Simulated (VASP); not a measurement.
# HRh6 in VASP: a series of runs

The runs below take HRh6 through single point, with PBE.

All numbers are computed with VASP 6.6.1; they aren't measurements. Logs are shortened: lines on timing, memory, paths and dates and some standing lists are left out, and cuts for length are marked.

## 1. The cell of the first run

The cell holds a slab with vacuum, 14 atoms: a = 5.416 Å, b = 5.416 Å, c = 21.674 Å, α = 90.00°, β = 90.00°, γ = 90.00°.

## 2. Single point, PBE

INCAR

```
PREC = Accurate
ENCUT = 520
EDIFF = 1E-7
ISMEAR = 0
SIGMA = 0.1
LREAL = False
LASPH = True
NELM = 80
ALGO = Normal
ISIF = 2
LWAVE = False
LCHARG = False
LDIPOL = True
IDIPOL = 3
DIPOL = 0.5 0.5 0.284
GGA = PE
NBANDS = 104
```

KPOINTS

```
Automatic mesh
0
Gamma
  5 5 1
```

POSCAR

```
HRh6
1.0
    5.4163401145      0.0000000000      0.0000000000
    0.0000000000      5.4163401145      0.0000000000
    0.0000000000      0.0000000000     21.6737367085
Rh H
12 2
Direct
    0.2500000000      0.2500000000      0.1845551625
    0.2500000000      0.7500000000      0.1845551625
    0.7500000000      0.2500000000      0.1845551625
    0.7500000000      0.7500000000      0.1845551625
    0.0000000000      0.0000000000      0.2693761947
    0.0000000000      0.5000000000      0.2693761947
    0.5000000000      0.0000000000      0.2693761947
    0.5000000000      0.5000000000      0.2693761947
    0.2500000000      0.2500000000      0.3540569313
    0.2500000000      0.7500000000      0.3540569313
    0.7500000000      0.2500000000      0.3540569313
    0.7500000000      0.7500000000      0.3540569313
    0.4151641163      0.5000000000      0.3748193871
    0.5848358837      0.5000000000      0.3748193871
```

Potentials or basis: VASP PAW PBE potentials, release 64 (Rh_pv, H).

On the command line:

```bash
cat potpaw_PBE.64/Rh_pv/POTCAR potpaw_PBE.64/H/POTCAR > POTCAR
mpirun -np 1 vasp_std > vasp.out
```

OUTCAR:

```text
PREC = Accurate
   ENCUT = 520
   EDIFF = 1E-7
   ISMEAR = 0
   LREAL = False
   LASPH = True
   NELM = 80
   ISIF = 2
   GGA = PE

 ion  position               nearest neighbor table
   1  0.250  0.250  0.185-   5 2.65   6 2.65   7 2.65   8 2.65   2 2.71   3 2.71   2 2.71   3 2.71

   2  0.250  0.750  0.185-   5 2.65   6 2.65   7 2.65   8 2.65   1 2.71   4 2.71   1 2.71   4 2.71

   3  0.750  0.250  0.185-   5 2.65   6 2.65   7 2.65   8 2.65   1 2.71   4 2.71   4 2.71   1 2.71
[... 4 lines left out ...]
                             6 2.71   7 2.71   6 2.71   7 2.71
   6  0.000  0.500  0.269-   9 2.65  10 2.65  11 2.65  12 2.65   1 2.65   2 2.65   3 2.65   4 2.65
                             5 2.71   8 2.71   5 2.71   8 2.71
   7  0.500  0.000  0.269-   9 2.65  10 2.65  11 2.65  12 2.65   1 2.65   2 2.65   3 2.65   4 2.65
                             5 2.71   8 2.71   8 2.71   5 2.71
   8  0.500  0.500  0.269-   9 2.65  10 2.65  11 2.65  12 2.65   1 2.65   2 2.65   3 2.65   4 2.65
                             6 2.71   7 2.71   7 2.71   6 2.71
   9  0.250  0.250  0.354-  13 1.68   6 2.65   7 2.65   8 2.65   5 2.65  11 2.71  10 2.71  10 2.71
                            11 2.71
  10  0.250  0.750  0.354-  13 1.68   6 2.65   7 2.65   8 2.65   5 2.65  12 2.71   9 2.71   9 2.71
                            12 2.71
  11  0.750  0.250  0.354-  14 1.68   6 2.65   7 2.65   8 2.65   5 2.65  12 2.71   9 2.71  12 2.71
                             9 2.71
  12  0.750  0.750  0.354-  14 1.68   6 2.65   7 2.65   8 2.65   5 2.65  11 2.71  10 2.71  11 2.71
                            10 2.71
  13  0.415  0.500  0.375-   9 1.68  10 1.68
  14  0.585  0.500  0.375-  11 1.68  12 1.68

  LATTYP: Found a simple tetragonal cell.
 ALAT       =     5.4163401145
 C/A-ratio  =     4.0015464779

  Lattice vectors:

 A1 = (   5.4163401145,   0.0000000000,   0.0000000000)
 A2 = (   0.0000000000,   5.4163401145,   0.0000000000)
 A3 = (   0.0000000000,   0.0000000000,  21.6737367085)

Analysis of symmetry for initial positions (statically):
=====================================================================
 Subroutine PRICEL returns:
 Original cell was already a primitive cell.

 Routine SETGRP: Setting up the symmetry group for a
 simple tetragonal supercell.

 Subroutine GETGRP returns: Found  4 space group operations
 (whereof  4 operations were pure point group operations)
 out of a pool of 16 trial point group operations.

The static configuration has the point symmetry C_2v.

Analysis of symmetry for dynamics (positions and initial velocities):
=====================================================================
 Subroutine PRICEL returns:
 Original cell was already a primitive cell.

 Routine SETGRP: Setting up the symmetry group for a
 simple tetragonal supercell.

 Subroutine GETGRP returns: Found  4 space group operations
 (whereof  4 operations were pure point group operations)
 out of a pool of 16 trial point group operations.

The dynamic configuration has the point symmetry C_2v.

 Subroutine INISYM returns: Found  4 space group operations
 (whereof  4 operations are pure point group operations),
 and found     1 'primitive' translations

----------------------------------------------------------------------------------------

                                     Primitive cell

  volume of cell :     635.8368

  direct lattice vectors                    reciprocal lattice vectors
     5.416340114  0.000000000  0.000000000     0.184626515  0.000000000  0.000000000
     0.000000000  5.416340114  0.000000000     0.000000000  0.184626515  0.000000000
     0.000000000  0.000000000 21.673736709     0.000000000  0.000000000  0.046138791

  length of vectors
     5.416340114  5.416340114 21.673736709     0.184626515  0.184626515  0.046138791

  position of ions in fractional coordinates (direct lattice)
     0.250000000  0.250000000  0.184555162
     0.250000000  0.750000000  0.184555162
     0.750000000  0.250000000  0.184555162
     0.750000000  0.750000000  0.184555162
     0.000000000  0.000000000  0.269376195
     0.000000000  0.500000000  0.269376195
     0.500000000  0.000000000  0.269376195
     0.500000000  0.500000000  0.269376195
     0.250000000  0.250000000  0.354056931
     0.250000000  0.750000000  0.354056931
     0.750000000  0.250000000  0.354056931
[... 43 lines left out ...]
 ===========================================

 Found      9 irreducible k-points:

 Following reciprocal coordinates:
            Coordinates               Weight
  0.000000  0.000000  0.000000      1.000000
  0.200000  0.000000  0.000000      2.000000
  0.000000  0.200000  0.000000      2.000000
  0.400000  0.000000  0.000000      2.000000
  0.000000  0.400000  0.000000      2.000000
  0.200000  0.200000  0.000000      4.000000
  0.400000  0.200000  0.000000      4.000000
 -0.200000  0.400000  0.000000      4.000000
  0.400000  0.400000  0.000000      4.000000
   k-points           NKPTS =      9   k-points in BZ     NKDIM =      9   number of bands    NBANDS=    104
   number of dos      NEDOS =    301   number of ions     NIONS =     14
   total plane-waves  NPLWV = 259200
   dimension x,y,z NGX =    40 NGY =   40 NGZ =  162
   dimension x,y,z NGXF=    80 NGYF=   80 NGZF=  324
   ions per type =              12   2
   NGX,Y,Z   is equivalent  to a cutoff of  12.28, 12.28, 12.43 a.u.
   NGXF,Y,Z  is equivalent  to a cutoff of  24.55, 24.55, 24.85 a.u.
 SYSTEM =  unknown system
   PREC   = accura    normal or accurate (medium, high low for compatibility)
   ISTART =      0    job   : 0-new  1-cont  2-samecut
   ICHARG =      2    charge: 1-file 2-atom 10-const
   ISPIN  =      1    spin polarized calculation?
   LNONCOLLINEAR =      F non collinear calculations
   LSORBIT =      F    spin-orbit coupling
   LASPH  =      T    aspherical Exc in radial PAW
   ENCUT  =  520.0 eV  38.22 Ry    6.18 a.u.  10.07 10.07 40.30*2*pi/ulx,y,z
   NELM   =     80;   NELMIN=  2; NELMDL= -5     # of ELM steps
   EDIFF  = 0.1E-06   stopping-criterion for ELM
   LREAL  =      F    real-space projection
   EDIFFG = 0.1E-05   stopping-criterion for IOM
   NSW    =      0    number of steps for IOM
   IBRION =     -1    ionic relax: 0-MD 1-quasi-New 2-CG
   NFREE  =      0    steps in history (QN), initial steepest desc. (CG)
   ISIF   =      2    stress and relaxation
   ISYM   =      2    0-nonsym 1-usesym 2-fastsym
   POTIM  = 0.5000    time-step for ionic-motion
   TEBEG  =    0.0;   TEEND  =   0.0 temperature during run
   PSTRESS=    0.0 pullay stress
   NELECT =     182.0000    total number of electrons
   NUPDOWN=      -1.0000    fix difference up-down
   EMIN   =  10.00;   EMAX   =-10.00  energy-range for DOS
   EFERMI =   0.00;   METHOD = LEGACY
   ISMEAR =     0;   SIGMA  =   0.10  broadening in eV -4-tet -1-fermi 0-gaus
   EFERMI_NEDOS =   21; number of points for ismear=-14 and -15
   IALGO  =     38    algorithm
   IMIX   =      4    mixing-type and parameters
     AMIX     =   0.40;   BMIX     =  1.00
     AMIX_MAG =   1.60;   BMIX_MAG =  1.00
  volume/ion in A,a.u.               =      45.42       306.49
  Fermi-wavevector in a.u.,A,eV,Ry     =   1.078906  2.038836 15.837686  1.164037
  Thomas-Fermi vector in A             =   2.214857
   LORBIT       =      0    0 simple, 1 ext, 2 COOP (PROOUT), +10 PAW based schemes
   GGA     = PE    functional components
   LHFCALC =     F    Hartree Fock is set to
   AEXX    =    0.0000 exact exchange contribution
   IVDW    =     0    specifies the selected vdW correction
   LEPSILON=     F    determine dielectric tensor
   LRPA    =     F    only Hartree local field effects (RPA)
 non-spin polarized calculation
 Gauss-broadening in eV      SIGMA  =   0.10
  energy-cutoff  :      520.00
  volume of cell :      635.84
 maximum number of plane-waves:     17146
   NGX = 21   NGY = 21   NGZ = 81

 dipolmoment           0.000000      0.000000     -0.000516 electrons x Angstroem

 number of electron     182.0000091 magnetization

 dipolmoment           0.000000      0.000000      0.001216 electrons x Angstroem

 Free energy of the ion-electron system (eV)
  ---------------------------------------------------
  ext. energy  EPLUGINS =         0.00000000
  ---------------------------------------------------
  free energy    TOTEN  =       -84.88798841 eV

  energy without entropy =      -84.79435167  energy(sigma->0) =      -84.84117004

 E-fermi :  -0.5303     XC(G=0):  -4.5936

 val. band max:       -0.5492066311   @ k =  -0.2000   0.4000   0.0000
 cond. band min:      -0.5153319815   @ k =   0.2000   0.2000   0.0000
 fundamental gap:      0.0338746497
 Fermi energy:        -0.5302543962

 k-point     1 :       0.0000    0.0000    0.0000
  band No.  band energies     occupation
      1     -47.5624      2.00000
      2     -47.5591      2.00000
      3     -47.5108      2.00000
      4     -47.4988      2.00000
      5     -47.4239      2.00000
      6     -47.4090      2.00000
[... 943 lines left out ...]
    102       1.0280      0.00000
    103       1.0628      0.00000
 [bands above 103 left out]

------------------------ aborting loop because EDIFF is reached ----------------------------------------

 vacuum level on the upper side and lower side of the slab       (xc-potential included)        -0.027        -0.021

  FORCE on cell =-STRESS in cart. coord.  units (eV):
  Direction    XX          YY          ZZ          XY          YZ          ZX
  --------------------------------------------------------------------------------------
  -------------------------------------------------------------------------------------
  Total        0.1054161      0.1837699      3.7302737      0.0000000      0.0000000      0.0000000
  in kB        0.2656267      0.4630622      9.3995190      0.0000000      0.0000000      0.0000000
  external PRESSURE =       3.3760693 kB  Pullay stress =       0.0000000 kB

 VOLUME and BASIS-vectors are now :
 -----------------------------------------------------------------------------
  energy-cutoff  :      520.00
  volume of cell :      635.84
      direct lattice vectors                 reciprocal lattice vectors
     5.416340114  0.000000000  0.000000000     0.184626515  0.000000000  0.000000000
     0.000000000  5.416340114  0.000000000     0.000000000  0.184626515  0.000000000
     0.000000000  0.000000000 21.673736709     0.000000000  0.000000000  0.046138791

 POSITION                                       TOTAL-FORCE (eV/Angst)
 -----------------------------------------------------------------------------------
      1.35409      1.35409      4.00000        -0.026189      0.004915      0.068803
      1.35409      4.06226      4.00000        -0.026189     -0.004915      0.068803
      4.06226      1.35409      4.00000         0.026189      0.004915      0.068803
      4.06226      4.06226      4.00000         0.026189     -0.004915      0.068803
      0.00000      0.00000      5.83839         0.000000     -0.000000     -0.262317
      0.00000      2.70817      5.83839         0.000000     -0.000000     -0.464996
      2.70817      0.00000      5.83839         0.000000     -0.000000     -0.396839
      2.70817      2.70817      5.83839         0.000000     -0.000000     -1.021328
      1.35409      1.35409      7.67374        -0.767539     -1.091007     -0.049347
      1.35409      4.06226      7.67374        -0.767539      1.091007     -0.049347
      4.06226      1.35409      7.67374         0.767539     -1.091007     -0.049347
      4.06226      4.06226      7.67374         0.767539      1.091007     -0.049347
      2.24867      2.70817      8.12374        -1.761011     -0.000000      1.033828
      3.16767      2.70817      8.12374         1.761011      0.000000      1.033828
 -----------------------------------------------------------------------------------
    total drift:                               -0.000000      0.000000      0.001489

  FREE ENERGIE OF THE ION-ELECTRON SYSTEM (eV)
  ---------------------------------------------------
  free  energy   TOTEN  =       -84.8879884075 eV

  energy  without entropy=      -84.7943516666  energy(sigma->0) =      -84.84117004

 vacuum level on the upper side and lower side of the slab         4.441         4.434
```

Run time: 35 min. Hardware: 1 thread of Intel Xeon 8481C, shared host; peak memory 0.79 GiB.

Results:

| Item | Value |
| --- | --- |
| Free energy | -84.8880 eV |
| Largest force | 2.042 eV/Å |
| Band gap on the k mesh | zero (bands 91 and 92 overlap by 0.63 eV) |

Forces on the atoms (eV/Å):
```
Rh  -0.026  0.005  0.069
Rh  -0.026 -0.005  0.069
Rh   0.026  0.005  0.069
Rh   0.026 -0.005  0.069
Rh   0.000  0.000 -0.262
Rh   0.000  0.000 -0.465
Rh   0.000  0.000 -0.397
Rh   0.000  0.000 -1.021
Rh  -0.768 -1.091 -0.049
Rh  -0.768  1.091 -0.049
Rh   0.768 -1.091 -0.049
Rh   0.768  1.091 -0.049
H   -1.761  0.000  1.034
H    1.761  0.000  1.034
```

Levels at points of the mesh, in eV from the Fermi level:
| k point | band 89 | band 90 | band 91 | band 92 | band 93 | band 94 | band 95 | band 96 |
| --- | --- | --- | --- | --- | --- | --- | --- | --- |
| (0.00, 0.00, 0.00) | 0.19 | 0.25 | 0.26 | 0.47 | 0.53 | 0.57 | 0.57 | 0.61 |

(Part 1 of 2 ends here.)

The gap in the log of VASP goes by the Fermi energy; the results here count the filled bands.